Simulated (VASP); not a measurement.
# MoW2C4 (P4mm) in VASP: single point with PBE

Aim: the single point of MoW2C4 with PBE.

Everything below comes from runs of VASP 6.6.1. Logs are shortened: lines on timing, memory, paths and dates and some standing lists are left out, and cuts for length are marked.

## Step 1: The cell of the first run

The structure is tetragonal, space group P4mm (No. 99). The conventional cell has a = 3.984 Å, b = 3.984 Å, c = 5.519 Å, α = 90.00°, β = 90.00°, γ = 90.00°. Mo (site symmetry 4mm) has 4 C at 2.20 Å and 4 W at 2.79 Å within 2.9 Å. W (site symmetry 2mm) has 4 C at 2.19 Å and 2 Mo at 2.79 Å and 4 W at 2.82 Å within 2.9 Å. Within 2.1 Å of C (site symmetry m) lie 2 C at 1.54 Å.

The cell was generated, and may not be a known phase.

## Step 2: Single point, PBE

INCAR

```
SYSTEM = MoW2C4
PREC = Accurate
ENCUT = 1300
EDIFF = 1E-6
ISMEAR = 0
SIGMA = 0.2
LREAL = .FALSE.
LASPH = .TRUE.
NELM = 120
ALGO = Normal
ISIF = 2
LWAVE = .FALSE.
LCHARG = .TRUE.
GGA = PE
LELF = .TRUE.
LVHAR = .TRUE.
NBANDS = 38
GGA_COMPAT = .FALSE.
```

KPOINTS

```
Automatic mesh
0
G
  4 4 3
  0 0 0
```

POSCAR

```
MoW2C4
1.0
    3.9839296995      0.0000000000      0.0000000000
    0.0000000000      3.9839296995      0.0000000000
    0.0000000000      0.0000000000      5.5192758215
Mo W C
1 2 4
Direct
    0.0000000000      0.0000000000      0.1442195141
    0.5000000000      0.0000000000      0.4980574287
    0.0000000000      0.5000000000      0.4980574287
    0.8061792322      0.8061792322      0.7972522846
    0.1938207678      0.1938207678      0.7972522846
    0.1938207678      0.8061792322      0.7972522846
    0.8061792322      0.1938207678      0.7972522846
```

Potentials or basis: VASP PAW PBE potentials, release 64 (Mo_sv, W_sv, C_h).

Started as:

```
$ cat potpaw_PBE.64/Mo_sv/POTCAR potpaw_PBE.64/W_sv/POTCAR potpaw_PBE.64/C_h/POTCAR > POTCAR
$ mpirun -np 1 vasp_std > vasp.out
```

OUTCAR:

```text
SYSTEM = MoW2C4
   PREC = Accurate
   ENCUT = 1300
   EDIFF = 1E-6
   ISMEAR = 0
   LREAL = .FALSE.
   LASPH = .TRUE.
   NELM = 120
   ISIF = 2
   GGA = PE

 ion  position               nearest neighbor table
   1  0.000  0.000  0.144-   4 2.20   5 2.20   6 2.20   7 2.20   2 2.79   3 2.79   3 2.79   2 2.79

   2  0.500  0.000  0.498-   4 2.19   5 2.19   6 2.19   7 2.19   1 2.79   1 2.79   3 2.82   3 2.82
                             3 2.82   3 2.82
   3  0.000  0.500  0.498-   4 2.19   5 2.19   6 2.19   7 2.19   1 2.79   1 2.79   2 2.82   2 2.82
                             2 2.82   2 2.82
   4  0.806  0.806  0.797-   2 2.19   3 2.19   1 2.20
   5  0.194  0.194  0.797-   2 2.19   3 2.19   1 2.20
   6  0.194  0.806  0.797-   2 2.19   3 2.19   1 2.20
   7  0.806  0.194  0.797-   2 2.19   3 2.19   1 2.20

  LATTYP: Found a simple tetragonal cell.
 ALAT       =     3.9839296995
 C/A-ratio  =     1.3853848431

  Lattice vectors:

 A1 = (   3.9839296995,   0.0000000000,   0.0000000000)
 A2 = (   0.0000000000,   3.9839296995,   0.0000000000)
 A3 = (   0.0000000000,   0.0000000000,   5.5192758215)

Analysis of symmetry for initial positions (statically):
=====================================================================
 Subroutine PRICEL returns:
 Original cell was already a primitive cell.

 Routine SETGRP: Setting up the symmetry group for a
 simple tetragonal supercell.

 Subroutine GETGRP returns: Found  8 space group operations
 (whereof  8 operations were pure point group operations)
 out of a pool of 16 trial point group operations.

The static configuration has the point symmetry C_4v.

Analysis of symmetry for dynamics (positions and initial velocities):
=====================================================================
 Subroutine PRICEL returns:
 Original cell was already a primitive cell.

 Routine SETGRP: Setting up the symmetry group for a
 simple tetragonal supercell.

 Subroutine GETGRP returns: Found  8 space group operations
 (whereof  8 operations were pure point group operations)
 out of a pool of 16 trial point group operations.

The dynamic configuration has the point symmetry C_4v.

 Subroutine INISYM returns: Found  8 space group operations
 (whereof  8 operations are pure point group operations),
 and found     1 'primitive' translations

----------------------------------------------------------------------------------------

                                     Primitive cell
[... 92 lines left out ...]
   IBRION =     -1    ionic relax: 0-MD 1-quasi-New 2-CG
   NFREE  =      0    steps in history (QN), initial steepest desc. (CG)
   ISIF   =      2    stress and relaxation
   ISYM   =      2    0-nonsym 1-usesym 2-fastsym
   POTIM  = 0.5000    time-step for ionic-motion
   TEBEG  =    0.0;   TEEND  =   0.0 temperature during run
   PSTRESS=    0.0 pullay stress
   NELECT =      58.0000    total number of electrons
   NUPDOWN=      -1.0000    fix difference up-down
   EMIN   =  10.00;   EMAX   =-10.00  energy-range for DOS
   EFERMI =   0.00;   METHOD = LEGACY
   ISMEAR =     0;   SIGMA  =   0.20  broadening in eV -4-tet -1-fermi 0-gaus
   EFERMI_NEDOS =   21; number of points for ismear=-14 and -15
   IALGO  =     38    algorithm
   IMIX   =      4    mixing-type and parameters
     AMIX     =   0.40;   BMIX     =  1.00
     AMIX_MAG =   1.60;   BMIX_MAG =  1.00
  volume/ion in A,a.u.               =      12.51        84.45
  Fermi-wavevector in a.u.,A,eV,Ry     =   1.426863  2.696381 27.700628  2.035939
  Thomas-Fermi vector in A             =   2.547095
   LORBIT       =      0    0 simple, 1 ext, 2 COOP (PROOUT), +10 PAW based schemes
   GGA     = PE    functional components
   LHFCALC =     F    Hartree Fock is set to
   AEXX    =    0.0000 exact exchange contribution
   IVDW    =     0    specifies the selected vdW correction
   LEPSILON=     F    determine dielectric tensor
   LRPA    =     F    only Hartree local field effects (RPA)
 non-spin polarized calculation
 Gauss-broadening in eV      SIGMA  =   0.20
  energy-cutoff  :     1300.00
  volume of cell :       87.60
 maximum number of plane-waves:      9356
 NGX is ok and might be reduce to    48

 number of electron      58.0000001 magnetization

 Free energy of the ion-electron system (eV)
  ---------------------------------------------------
  ext. energy  EPLUGINS =         0.00000000
  ---------------------------------------------------
  free energy    TOTEN  =       -63.06987756 eV

  energy without entropy =      -62.99323078  energy(sigma->0) =      -63.03155417

 E-fermi :   8.0552     XC(G=0): -12.0290

 val. band max:        8.0286012833   @ k =   0.5000   0.2500   0.3333
 cond. band min:       8.1400635064   @ k =   0.2500   0.2500   0.0000
 fundamental gap:      0.1114622231
 Fermi energy:         8.0551711361

 k-point     1 :       0.0000    0.0000    0.0000
  band No.  band energies     occupation
      1     -66.1450      2.00000
      2     -66.0610      2.00000
      3     -52.7970      2.00000
      4     -30.6616      2.00000
      5     -30.6616      2.00000
      6     -30.4702      2.00000
[... 481 lines left out ...]
     37      11.8309      0.00000
     38      13.2533      0.00000

------------------------ aborting loop because EDIFF is reached ----------------------------------------

  FORCE on cell =-STRESS in cart. coord.  units (eV):
  Direction    XX          YY          ZZ          XY          YZ          ZX
  --------------------------------------------------------------------------------------
  -------------------------------------------------------------------------------------
  Total        0.0757773      0.0757773      0.2625333      0.0000000     -0.0000000      0.0000000
  in kB        1.3859393      1.3859393      4.8016394      0.0000000     -0.0000000      0.0000000
  external PRESSURE =       2.5245060 kB  Pullay stress =       0.0000000 kB

 VOLUME and BASIS-vectors are now :
 -----------------------------------------------------------------------------
  energy-cutoff  :     1300.00
  volume of cell :       87.60
      direct lattice vectors                 reciprocal lattice vectors
     3.983929699  0.000000000  0.000000000     0.251008445  0.000000000  0.000000000
     0.000000000  3.983929699  0.000000000     0.000000000  0.251008445  0.000000000
     0.000000000  0.000000000  5.519275821     0.000000000  0.000000000  0.181183190

 POSITION                                       TOTAL-FORCE (eV/Angst)
 -----------------------------------------------------------------------------------
      0.00000      0.00000      0.79599         0.000000      0.000000      0.011903
      1.99196      0.00000      2.74892         0.000000      0.000000     -0.058681
      0.00000      1.99196      2.74892         0.000000      0.000000     -0.058681
      3.21176      3.21176      4.40026        -0.000364     -0.000364      0.026365
      0.77217      0.77217      4.40026         0.000364      0.000364      0.026365
      0.77217      3.21176      4.40026         0.000364     -0.000364      0.026365
      3.21176      0.77217      4.40026        -0.000364      0.000364      0.026365
 -----------------------------------------------------------------------------------
    total drift:                               -0.000000     -0.000000      0.000370

  FREE ENERGIE OF THE ION-ELECTRON SYSTEM (eV)
  ---------------------------------------------------
  free  energy   TOTEN  =       -63.0698775612 eV

  energy  without entropy=      -62.9932307751  energy(sigma->0) =      -63.03155417
```

OSZICAR:

```text
N       E                     dE             d eps       ncg     rms          rms(c)
DAV:   1     0.935054911742E+03    0.93505E+03   -0.53957E+04   912   0.320E+03
DAV:   2     0.992178603704E+01   -0.92513E+03   -0.90191E+03   960   0.722E+02
DAV:   3    -0.671383388788E+02   -0.77060E+02   -0.73848E+02  1222   0.176E+02
DAV:   4    -0.707221099892E+02   -0.35838E+01   -0.35344E+01  1076   0.326E+01
DAV:   5    -0.708321663206E+02   -0.11006E+00   -0.10993E+00  1272   0.547E+00    0.397E+01
DAV:   6    -0.679942395698E+02    0.28379E+01   -0.99816E+01  1232   0.406E+01    0.161E+01
DAV:   7    -0.637318811835E+02    0.42624E+01   -0.36063E+01  1214   0.263E+01    0.113E+01
DAV:   8    -0.635502157659E+02    0.18167E+00   -0.88880E+00  1100   0.125E+01    0.762E+00
DAV:   9    -0.630963368675E+02    0.45388E+00   -0.15588E+00  1130   0.642E+00    0.162E+00
DAV:  10    -0.630695423427E+02    0.26795E-01   -0.19029E-01  1226   0.224E+00    0.570E-01
DAV:  11    -0.630700090984E+02   -0.46676E-03   -0.17368E-02  1016   0.836E-01    0.198E-01
DAV:  12    -0.630699073173E+02    0.10178E-03   -0.12664E-03  1122   0.200E-01    0.117E-01
DAV:  13    -0.630698761931E+02    0.31124E-04   -0.47396E-04  1222   0.118E-01    0.217E-02
DAV:  14    -0.630698766425E+02   -0.44947E-06   -0.43516E-05  1110   0.387E-02    0.739E-03
DAV:  15    -0.630698775612E+02   -0.91862E-06   -0.49082E-06  1022   0.107E-02
   1 F= -.63069878E+02 E0= -.63031554E+02  d E =-.766468E-01
```

It took 2.3 min on 1 thread of AMD EPYC 7R43 (Zen 3), shared host; peak memory 0.42 GiB.

Results:

- Free energy: -63.0699 eV
- Pressure: 0.3 GPa
- Largest force: 0.059 eV/Å
- Band gap on the k mesh: zero (bands 29 and 30 overlap by 1.18 eV)

Forces in eV/Å, atoms in the order of the input:
```
Mo   0.000  0.000  0.012
W    0.000  0.000 -0.059
W    0.000  0.000 -0.059
C    0.000  0.000  0.026
C    0.000  0.000  0.026
C    0.000  0.000  0.026
C    0.000  0.000  0.026
```

Stress tensor (GPa, compression positive):
```
0.14 0.00 0.00
0.00 0.14 0.00
0.00 0.00 0.48
```

Caveat: the k points lie up to 0.39 Å⁻¹ apart, too coarse for converged energies and pressures of a metal; spin-orbit coupling is left out, which moves the levels of the heavy elements.

The gap in the log of VASP goes by the Fermi energy; the results here count the filled bands.